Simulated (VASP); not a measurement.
# Cu (I4/mmm) in VASP: notebook

Cu is run at these levels: LDA; tasks: elastic constants.

Program: VASP 6.6.1. These are calculated values, not measurements. Logs are shortened: lines on timing, memory, paths and dates and some standing lists are left out, and cuts for length are marked.

### Step 1. The cell of the first run

Symmetry: I4/mmm, No. 139, tetragonal system. Conventional cell: a = 2.843 Å, b = 2.843 Å, c = 2.678 Å, α = 90.00°, β = 90.00°, γ = 90.00°. Cu (site symmetry 4/mmm) has 14 Cu at 2.42 to 2.84 Å within 3.2 Å.

### Step 2. Elastic constants, LDA

The input, INCAR:

```
SYSTEM = Cu
ALGO     = Normal         ! electronic algorithm
EDIFF    = 1E-8           ! SCF threshold, eV
ENCUT    = 600            ! plane-wave cutoff, eV
IBRION   = 6              ! ionic algorithm
ISIF     = 3              ! what is computed and relaxed
ISMEAR   = -1             ! smearing method
LASPH    = .TRUE.         ! aspherical terms in the spheres
LCHARG   = .TRUE.         ! write CHGCAR
LREAL    = .FALSE.        ! projectors in reciprocal space
LWAVE    = .FALSE.        ! write WAVECAR
NBANDS   = 12             ! bands
NELM     = 80             ! most SCF steps
NFREE    = 2            
NSW      = 1              ! ionic steps
POTIM    = 0.015          ! step
PREC     = Accurate       ! precision mode
SIGMA    = 0.15           ! smearing width, eV
```

The input, KPOINTS:

```
k-points
0
G
  24 24 24
  0 0 0
```

The input, POSCAR:

```
Cu
1.0
   -1.4216756335      1.4216756335      1.3387864413
    1.4216756335     -1.4216756335      1.3387864413
    1.4216756335      1.4216756335     -1.3387864413
Cu
1
Direct
    0.0000000000      0.0000000000      0.0000000000
```

Potentials or basis: VASP PAW LDA potentials, release 64 (Cu).

Command:

```
cat potpaw_LDA.64/Cu/POTCAR > POTCAR
mpirun -np 1 vasp_std > vasp.out
```

OUTCAR:

```text
SYSTEM = Cu
   EDIFF = 1E-8
   ENCUT = 600
   IBRION = 6
   ISIF = 3
   ISMEAR = -1
   LASPH = .TRUE.
   LREAL = .FALSE.
   NELM = 80
   NFREE = 2
   NSW = 1
   POTIM = 0.015
   PREC = Accurate

 ion  position               nearest neighbor table
   1  0.000  0.000  0.000-

  LATTYP: Found a body centered tetragonal cell.
 ALAT       =     2.8433512670
 C/A-ratio  =     0.9416961294

  Lattice vectors:

 A1 = (  -1.4216756335,   1.4216756335,   1.3387864413)
 A2 = (   1.4216756335,  -1.4216756335,   1.3387864413)
 A3 = (   1.4216756335,   1.4216756335,  -1.3387864413)

Analysis of symmetry for initial positions (statically):
=====================================================================
 Subroutine PRICEL returns:
 Original cell was already a primitive cell.

 Routine SETGRP: Setting up the symmetry group for a
 body centered tetragonal supercell.

 Subroutine GETGRP returns: Found 16 space group operations
 (whereof 16 operations were pure point group operations)
 out of a pool of 16 trial point group operations.

The static configuration has the point symmetry D_4h.

Analysis of symmetry for dynamics (positions and initial velocities):
=====================================================================
 Subroutine PRICEL returns:
 Original cell was already a primitive cell.

 Routine SETGRP: Setting up the symmetry group for a
 body centered tetragonal supercell.

 Subroutine GETGRP returns: Found 16 space group operations
 (whereof 16 operations were pure point group operations)
 out of a pool of 16 trial point group operations.

The dynamic configuration has the point symmetry D_4h.

 Subroutine INISYM returns: Found 16 space group operations
 (whereof 16 operations are pure point group operations),
 and found     1 'primitive' translations

----------------------------------------------------------------------------------------

                                     Primitive cell

  volume of cell :      10.8236

  direct lattice vectors                    reciprocal lattice vectors
    -1.421675634  1.421675634  1.338786441     0.000000000  0.351697665  0.373472560
     1.421675634 -1.421675634  1.338786441     0.351697665  0.000000000  0.373472560
     1.421675634  1.421675634 -1.338786441     0.351697665  0.351697665  0.000000000

  length of vectors
     2.415506644  2.415506644  2.415506644     0.513003899  0.513003899  0.497375607

  position of ions in fractional coordinates (direct lattice)
     0.000000000  0.000000000  0.000000000

  ion indices of the primitive-cell ions
   primitive index   ion index
                 1           1

----------------------------------------------------------------------------------------

 KPOINTS: k-points

Automatic generation of k-mesh.
 Grid dimensions read from file:
 generate k-points for:   24   24   24

 Generating k-lattice:

  Cartesian coordinates                     Fractional coordinates (reciprocal lattice)
     0.000000000  0.014654069  0.015561357     0.041666667 -0.000000000  0.000000000
     0.014654069  0.000000000  0.015561357    -0.000000000  0.041666667  0.000000000
     0.014654069  0.014654069  0.000000000     0.000000000  0.000000000  0.041666667

[... 100 lines left out ...]
  ext. energy  EPLUGINS =         0.00000000
  ---------------------------------------------------
  free energy    TOTEN  =        -4.67795785 eV

  energy without entropy =       -4.65549515  energy(sigma->0) =       -4.66672650

------------------------ aborting loop because EDIFF is reached ----------------------------------------

  FORCE on cell =-STRESS in cart. coord.  units (eV):
  Direction    XX          YY          ZZ          XY          YZ          ZX
  --------------------------------------------------------------------------------------
  -------------------------------------------------------------------------------------
  Total        0.1964543      0.1964543      0.1998886      0.0000000      0.0000000      0.0000000
  in kB       29.0803621     29.0803621     29.5887272      0.0000000      0.0000000      0.0000000
  external PRESSURE =      29.2498172 kB  Pullay stress =       0.0000000 kB
[... 86 lines left out ...]
  FREE ENERGIE OF THE ION-ELECTRON SYSTEM (eV)
  ---------------------------------------------------
  free  energy   TOTEN  =        -4.6736088805 eV

  energy  without entropy=       -4.6514093935  energy(sigma->0) =       -4.66250914

[... ionic steps 4 to 14 ...]

--------------------------------------- Ionic step       15  -------------------------------------------

 number of electron      11.0000004 magnetization

------------------------ aborting loop because EDIFF is reached ----------------------------------------
[... 65 lines left out ...]
--------------------------------------- Ionic step       17  -------------------------------------------

 number of electron      10.9999997 magnetization

 Free energy of the ion-electron system (eV)
  ---------------------------------------------------
  ext. energy  EPLUGINS =         0.00000000
  ---------------------------------------------------
  free energy    TOTEN  =        -4.67795329 eV

  energy without entropy =       -4.65549055  energy(sigma->0) =       -4.66672192

 E-fermi :   8.4921     XC(G=0): -13.6219

 val. band max:        8.4740948794   @ k =  -0.0833  -0.4583   0.0833
 cond. band min:       8.4928129226   @ k =   0.5000   0.2500   0.1250
 fundamental gap:      0.0187180432
 Fermi energy:         8.4921123194

 k-point     1 :       0.0000    0.0000    0.0000
  band No.  band energies     occupation
      1      -1.5422      2.00000
      2       4.8674      2.00000
      3       5.1435      2.00000
      4       5.1435      2.00000
      5       6.0443      2.00000
      6       6.3399      2.00000
      7      33.8059      0.00000
      8      33.8059      0.00000
      9      35.4787      0.00000
     10      38.2578      0.00000
     11      38.4726      0.00000
     12      38.5276      0.00000
[... 331 lines left out ...]
 k-point    24 :       0.4583    0.0417    0.0000
  band No.  band energies     occupation
      1       2.9344      2.00000
      2       4.1320      2.00000
      3       6.1427      2.00000
      4       6.4100      2.00000
      5       6.8731      1.99996
      6       8.0647      1.89054
      7      13.6882      0.00000
      8      25.6198      0.00000
      9      26.3323      0.00000
     10      30.9817      0.00000
     11      34.2600      0.00000
     12      43.0172      0.00000

 [... further k-points ...]

------------------------ aborting loop because EDIFF is reached ----------------------------------------

  FORCE on cell =-STRESS in cart. coord.  units (eV):
  Direction    XX          YY          ZZ          XY          YZ          ZX
  --------------------------------------------------------------------------------------
  -------------------------------------------------------------------------------------
  Total        0.1966695      0.1966695      0.1999816      0.0000000      0.0000000      0.0000000
  in kB       29.1122135     29.1122135     29.6024968      0.0000000      0.0000000      0.0000000
  external PRESSURE =      29.2756413 kB  Pullay stress =       0.0000000 kB
[... 16 lines left out ...]
  FREE ENERGIE OF THE ION-ELECTRON SYSTEM (eV)
  ---------------------------------------------------
  free  energy   TOTEN  =        -4.6779532928 eV

  energy  without entropy=       -4.6554905489  energy(sigma->0) =       -4.66672192

 INTERNAL STRAIN TENSORS FROM STRAINED CELLS
 ============================================

 INTERNAL STRAIN TENSOR FOR ION    1 for displacements in x,y,z  (eV/Angst):
          X           Y           Z          XY          YZ          ZX
  --------------------------------------------------------------------------------
  x     0.00000    -0.00000    -0.00000     0.00000    -0.00000     0.00000
  y    -0.00000    -0.00000    -0.00000    -0.00000    -0.00000    -0.00000
  z    -0.00000    -0.00000    -0.00000     0.00000     0.00000    -0.00000

 INTERNAL STRAIN TENSORS FROM DISPLACED ATOMS
 ============================================

 INTERNAL STRAIN TENSOR FOR ION    1 for displacements in x,y,z  (eV/Angst):
          X           Y           Z          XY          YZ          ZX
  --------------------------------------------------------------------------------
  x     0.00000     0.00000     0.00000     0.00000     0.00000     0.00000
  y     0.00000     0.00000     0.00000     0.00000     0.00000     0.00000
  z     0.00000     0.00000     0.00000     0.00000     0.00000     0.00000

 Eigenvectors and eigenvalues of the dynamical matrix
 ----------------------------------------------------

   1 f/i=    0.000000 THz     0.000000 2PiTHz    0.000000 cm-1     0.000000 meV
             X         Y         Z           dx          dy          dz
      0.000000  0.000000  0.000000     1.000000    0.000000    0.000000

   2 f/i=    0.000000 THz     0.000000 2PiTHz    0.000000 cm-1     0.000000 meV
             X         Y         Z           dx          dy          dz
      0.000000  0.000000  0.000000     0.000000    1.000000    0.000000

   3 f/i=    0.000000 THz     0.000000 2PiTHz    0.000000 cm-1     0.000000 meV
             X         Y         Z           dx          dy          dz
      0.000000  0.000000  0.000000     0.000000    0.000000    1.000000

--------------------------------------------------------------------------------------------------------

 ELASTIC MODULI CONTR FROM IONIC RELAXATION (kBar)
 Direction    XX          YY          ZZ          XY          YZ          ZX
 --------------------------------------------------------------------------------
 XX           0.0000      0.0000      0.0000      0.0000      0.0000      0.0000
 YY           0.0000      0.0000      0.0000      0.0000      0.0000      0.0000
 ZZ           0.0000      0.0000      0.0000      0.0000      0.0000      0.0000
 XY           0.0000      0.0000      0.0000      0.0000      0.0000      0.0000
 YZ           0.0000      0.0000      0.0000      0.0000      0.0000      0.0000
 ZX           0.0000      0.0000      0.0000      0.0000      0.0000      0.0000
 --------------------------------------------------------------------------------

 TOTAL ELASTIC MODULI (kBar)
 Direction    XX          YY          ZZ          XY          YZ          ZX
 --------------------------------------------------------------------------------
 XX        1755.3935   2079.4560   1889.2205      0.0000     -0.0000      0.0000
 YY        2079.4560   1755.3935   1889.2205      0.0000     -0.0000      0.0000
 ZZ        1889.2205   1889.2205   2097.9832      0.0000     -0.0000      0.0000
 XY           0.0000      0.0000      0.0000   1377.8592      0.0000      0.0000
 YZ          -0.0000     -0.0000     -0.0000      0.0000   1170.6684      0.0000
 ZX           0.0000      0.0000      0.0000      0.0000      0.0000   1170.6685
 --------------------------------------------------------------------------------
```

It took 72 min on 1 thread of Oxide Virtual Turin-like, shared host; peak memory 0.98 GiB.

Results:

```yaml
Voigt_bulk_modulus: 195 GPa
```

Elastic tensor in Voigt notation (GPa, in the Cartesian axes of the cell as first typed):
```
178 211 192   0   0   0
211 178 192   0   0   0
192 192 213   0   0   0
  0   0   0 117   0   0
  0   0   0   0 117   0
  0   0   0   0   0 138
```

Clamped-ion elastic tensor (GPa):
```
178 211 192   0   0   0
211 178 192   0   0   0
192 192 213   0   0   0
  0   0   0 117   0   0
  0   0   0   0 117   0
  0   0   0   0   0 138
```

On the elastic constants: the cell is under a pressure of 2.9 GPa, the mean of the first three numbers on the first "in kB" line of OUTCAR. With IBRION = 6, VASP's tables follow a convention in which the nine constants of the upper-left block (C11, C12, …, C33) lack the cell's pressure, while stability, moduli and sound speeds follow from the slopes of stress against strain, which include it. So 2.9 GPa was added to those nine, and the others, such as C44, are unchanged. That makes C11 178 GPa in place of 176, and the Voigt bulk modulus 195 GPa in place of 192. The table in the OUTCAR excerpt is as VASP printed it.

Caveat: the cell is under stress, which shifts elastic constants; the elastic tensor has a negative eigenvalue, so either the cell is unstable as it stands or the mesh is too thin.

### Step 3. Elastic constants, LDA

This run uses another cell than the first one, of 10.94 Å³/atom.

The input, INCAR:

```
PREC     = Accurate       # precision mode
ENCUT    = 600            # plane-wave cutoff, eV
EDIFF    = 1E-8           # SCF threshold, eV
ISMEAR   = -1             # smearing method
SIGMA    = 0.15           # smearing width, eV
LREAL    = F              # projectors in reciprocal space
LASPH    = T              # aspherical terms in the spheres
NELM     = 80             # most SCF steps
ALGO     = Normal         # electronic algorithm
ISIF     = 3              # what is computed and relaxed
LWAVE    = F              # write WAVECAR
LCHARG   = T              # write CHGCAR
NBANDS   = 12             # bands
IBRION   = 6              # ionic algorithm
NFREE    = 2            
POTIM    = 0.015          # step
NSW      = 1              # ionic steps
```

The input, KPOINTS:

```
regular mesh
0
Gamma
  24 24 24
```

The input, POSCAR:

```
Cu
1.0
   -1.4278343439      1.4278343439      1.3413077452
    1.4278343439     -1.4278343439      1.3413077452
    1.4278343439      1.4278343439     -1.3413077452
Cu
1
Direct
    0.0000000000      0.0000000000      0.0000000000
```

Potentials or basis: VASP PAW LDA potentials, release 64 (Cu).

Command:

```
cat potpaw_LDA.64/Cu/POTCAR > POTCAR
mpirun -np 1 vasp_std > vasp.out
```

It took 81 min on 1 thread of Oxide Virtual Turin-like, shared host; peak memory 0.98 GiB.

It converged, with:

```yaml
Voigt_bulk_modulus: 186 GPa
```

Elastic tensor in Voigt notation (GPa, in the Cartesian axes of the cell as first typed):
```
169 201 182   0   0   0
201 169 182   0   0   0
182 182 203   0   0   0
  0   0   0 112   0   0
  0   0   0   0 112   0
  0   0   0   0   0 133
```

Clamped-ion elastic tensor (GPa):
```
169 201 182   0   0   0
201 169 182   0   0   0
182 182 203   0   0   0
  0   0   0 112   0   0
  0   0   0   0 112   0
  0   0   0   0   0 133
```

On the elastic constants: here the cell is under a pressure of 0.92 GPa, so 0.92 GPa was added to the nine constants of the upper-left block (C11, C12, …, C33). That makes C11 169 GPa in place of 168, and the Voigt bulk modulus 186 GPa in place of 185.

Caveat: the elastic tensor has a negative eigenvalue, so either the cell is unstable as it stands or the mesh is too thin.
